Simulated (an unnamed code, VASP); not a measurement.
**Ba5HfO2: VASP beside the unnamed code**

Contents of INCAR:

```
PREC     = Accurate       # precision mode
ENCUT    = 600            # plane-wave cutoff, eV
EDIFF    = 1E-6           # SCF threshold, eV
ISMEAR   = 0              # smearing method
SIGMA    = 0.2            # smearing width, eV
LREAL    = False          # projectors in reciprocal space
LASPH    = True           # aspherical terms in the spheres
NELM     = 80             # most SCF steps
ALGO     = Normal         # electronic algorithm
ISIF     = 3              # what is computed and relaxed
LWAVE    = False          # write WAVECAR
LCHARG   = False          # write CHGCAR
GGA      = PE             # functional
IBRION   = 2              # ionic algorithm
NSW      = 36             # ionic steps
EDIFFG   = -0.08          # ionic threshold
```

Contents of KPOINTS:

```
Automatic mesh
0
Gamma
  5 5 1
```

Contents of POSCAR:

```
Ba5HfO2
1.0
    3.8500000000      0.0000000000      0.0000000000
   -1.9250000000      3.3341978000      0.0000000000
    0.0000000000      0.0000000000     17.5000000000
Ba Hf O
5 1 2
Direct
    0.0000000000      0.0000000000      0.5000000000
    0.6666666700      0.3333333300      0.3300000000
    0.3333333300      0.6666666700      0.6700000000
    0.3333333300      0.6666666700      0.1550000000
    0.6666666700      0.3333333300      0.8450000000
    0.0000000000      0.0000000000      0.0000000000
    0.6666666700      0.3333333300      0.5850000000
    0.3333333300      0.6666666700      0.4150000000
```

Input for the unnamed code:

```yaml
crystal:
  lattice:
    - [3.85, 0.0, 0.0]
    - [-1.925, 3.3341978, 0.0]
    - [0.0, 0.0, 17.5]
  atoms:
    - { symbol: Ba, position: [0.0, 0.0, 0.5] }
    - { symbol: Ba, position: [0.66666667, 0.33333333, 0.33] }
    - { symbol: Ba, position: [0.33333333, 0.66666667, 0.67] }
    - { symbol: Ba, position: [0.33333333, 0.66666667, 0.155] }
    - { symbol: Ba, position: [0.66666667, 0.33333333, 0.845] }
    - { symbol: Hf, position: [0.0, 0.0, 0.0] }
    - { symbol: O, position: [0.66666667, 0.33333333, 0.585] }
    - { symbol: O, position: [0.33333333, 0.66666667, 0.415] }
basis:
  ecutwfc: 420
kpoints:
  mp_grid: { grid: [5, 5, 1] }
hamiltonian:
  xc: pbe
scf:
  occupations: { method: gaussian, width: 0.2 }
  lower_state_search: "off"
output:
  forces: true
  stress: true
  eigenvalues: true
relax:
  adjacent_minimum: "off"
  f_tol: 0.08
  max_steps: 16
  cell: { stress_tol: 0.8 }
```

Alike in both runs: task relaxation of cell and atoms; functional PBE; k mesh 5 × 5 × 1; occupations gaussian, width 0.2 eV; no spin polarisation.

```csv
,VASP,unnamed code
version,VASP 6.6.1,unnamed code
potentials or method,"VASP PAW PBE potentials, release 64 (Ba_sv, Hf_pv, O), cutoff 600 eV","scalar-relativistic, plane waves, PAW"
valence electrons in the cell,72,88
```

|  | VASP | unnamed code | unnamed code less VASP |
| --- | --- | --- | --- |
| gap on the k mesh at the Fermi level, each at its own relaxed structure (eV) | none | none | - |
| relaxed volume (Å³/atom) | 33.81 | 33.25 | -0.560 |
| relaxed cell length with the largest relative difference (Å) | 3.957 | 3.927 | -0.0307 |

A gap of «none» marks a metal or a gap that the smearing closes. VASP's potentials hold 72 valence electrons a cell and the unnamed code's 88, so a difference there can come from the potentials and not from the codes.

The k mesh is coarse, so the values compare programs but aren't converged. Neither program's run includes spin-orbit coupling. Noted on VASP's run: the volume moved by over 15 %.

How long it took:

|  | VASP | unnamed code |
| --- | --- | --- |
| wall time | not given | 34 s |
| run on | 1 core | 1 thread |
| processor | Intel Xeon 6975P-C (Granite Rapids) | Intel Xeon 6975P-C (Granite Rapids) |
| launch command | `mpirun -np 1 vasp_std > vasp.out` | `dft run input.yaml --threads 1 --pin off --max-ram 2560MiB --backend cpu --events-out ev --progress --plain --runs-dir out` |

Each time is that of a single run on a host shared with other jobs, which can slow it. The unnamed code's time covers its whole relaxation, of 10 steps. The unnamed code was a development build. These times show the scale of the cost.
